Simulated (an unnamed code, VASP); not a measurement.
# CaF2 in VASP and in the unnamed code

Contents of INCAR:

```
SYSTEM = CaF2
PREC = Accurate
ENCUT = 600
EDIFF = 1E-6
ISMEAR = 0
SIGMA = 0.1
LREAL = .FALSE.
LASPH = .TRUE.
NELM = 120
ALGO = Normal
ISIF = 2
LWAVE = .FALSE.
LCHARG = .FALSE.
GGA = RP
NBANDS = 19
GGA_COMPAT = .FALSE.
```

File KPOINTS:

```
Automatic mesh
0
G
  2 2 2
  0 0 0
```

The input POSCAR:

```
CaF2
1.0
    3.7495730000      0.0000000000      0.0000000000
    0.0000000000      3.7495730000      0.0000000000
    0.0000000000      0.0000000000      3.0228940000
Ca F
1 2
Direct
    0.0000000000      0.0000000000      0.5000000000
    0.0000000000      0.5000000000      0.0000000000
    0.5000000000      0.0000000000      0.0000000000
```

Input for the unnamed code:

```yaml
crystal:
  lattice:
    - [3.749573, 0.0, 0.0]
    - [0.0, 3.749573, 0.0]
    - [0.0, 0.0, 3.022894]
  atoms:
    - { symbol: Ca, position: [0.0, 0.0, 0.5] }
    - { symbol: F, position: [0.0, 0.5, 0.0] }
    - { symbol: F, position: [0.5, 0.0, 0.0] }
basis: {}
kpoints:
  mp_grid: { grid: [2, 2, 2] }
hamiltonian:
  xc: rpbe
  pseudopotentials: { kind: paw, source: dft }
scf:
  occupations: { method: gaussian, width: 0.1 }
  max_iter: 51
output:
  forces: true
  stress: true
  eigenvalues: true
```

Alike in both runs: task single point; functional RPBE; k mesh 2 × 2 × 2; occupations gaussian, width 0.1 eV; no spin polarisation.

```csv
,VASP,unnamed code
version,VASP 6.6.1,unnamed code
potentials or method,"VASP PAW PBE potentials, release 64 (Ca_sv, F)","scalar-relativistic, plane waves, PAW (harder set)"
plane-wave cutoff (eV),600,1050
valence electrons in the cell,24,24
```

The unnamed code gave:

```
gap on the k mesh at the Fermi level (eV)                     : 5.25
least direct gap on the mesh (eV)                             : 5.83
pressure (GPa)                                                : 4.5
traceless stress, the component that is largest in VASP (GPa) : 1.44
```

Question: What did VASP give for the same quantities?

Answer: gap on the k mesh at the Fermi level (eV): 5.23; least direct gap on the mesh (eV): 5.82; pressure (GPa): 4.6; traceless stress, the component that is largest in VASP (GPa): 1.57.

VASP's potentials were made for PBE, not for RPBE.

The k mesh is coarse, so the values compare programs but aren't converged.

How long it took:

- unnamed code: 3 s of wall time on 1 thread (processor not recorded), started by `dft run input.yaml --threads 1 --pin off --max-ram 1331MiB --backend cpu --events-out ev --progress --plain --runs-dir out`.

Each run was timed once on a shared host, so it is rough. A run may also have computed things that aren't shown. The unnamed code was a development build.
